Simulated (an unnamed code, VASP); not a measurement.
**Two plane-wave programs on CuSi16Ni16**

```
Si Ni Cu
1.0
    -5.13841    3.39706    5.59850
     5.13841   -3.39706    5.59850
     5.13841    3.39706   -5.59850
Si Ni Cu
16 16 1
Direct
  0.17591 0.20182 0.78511
  0.15860 0.69873 0.24327
  0.66519 0.20193 0.27763
  0.66326 0.71686 0.79736
  0.34742 0.29946 0.21366
  0.20924 0.70598 0.75212
  0.82675 0.29408 0.71708
  0.84116 0.79496 0.20848
  0.34065 0.11908 0.53992
  0.33715 0.59588 0.05562
  0.84427 0.12124 0.04575
  0.79056 0.59914 0.49780
  0.16949 0.37887 0.45844
  0.18655 0.90737 0.97690
  0.66947 0.37072 0.94703
  0.66136 0.87014 0.44944
  0.48472 0.10333 0.88565
  0.46665 0.60637 0.40157
  0.97622 0.10282 0.38604
  0.95981 0.59430 0.85771
  0.03932 0.39770 0.12002
  0.01493 0.90058 0.60545
  0.53172 0.40522 0.61618
  0.54631 0.89932 0.12823
  0.02983 0.40899 0.62647
  0.03479 0.91639 0.11902
  0.53056 0.39941 0.11306
  0.57119 0.93425 0.64465
  0.47315 0.09132 0.36945
  0.47841 0.58093 0.87876
  0.98008 0.09355 0.87359
  0.94014 0.57045 0.33929
  0.27664 0.82157 0.58816
```

Alike in both runs: task single point; functional PBE; k mesh 2 × 2 × 2; occupations methfessel-paxton of order 1, width 0.1 eV; no spin polarisation.

```csv
,VASP,unnamed code
version,VASP 6.6.1,unnamed code
potentials or method,"VASP PAW PBE potentials, release 64 (Si, Ni, Cu), cutoff 520 eV",plane-wave PAW DFT
valence electrons in the cell,235,371
```

The unnamed code gave:

```
rms of the force components (eV/Å) : 0.208
```

Problem. Which values does VASP return?

Solution. rms of the force components (eV/Å): 0.205.

Atom by atom the forces differ by 0.010 eV/Å (rms over components). VASP's potentials hold 235 valence electrons a cell and the unnamed code's 371, so a difference there can come from the potentials and not from the codes.

The k mesh is coarse, so the values compare programs but aren't converged.

Time and hardware:

- unnamed code: 27 s of wall time on 1 NVIDIA H100 GPU, with 2 threads of an AMD EPYC 7R13 (Zen 3).

Each time is that of a single run on a host shared with other jobs, which can slow it. A run may also have computed things that aren't shown. The unnamed code was a development build.
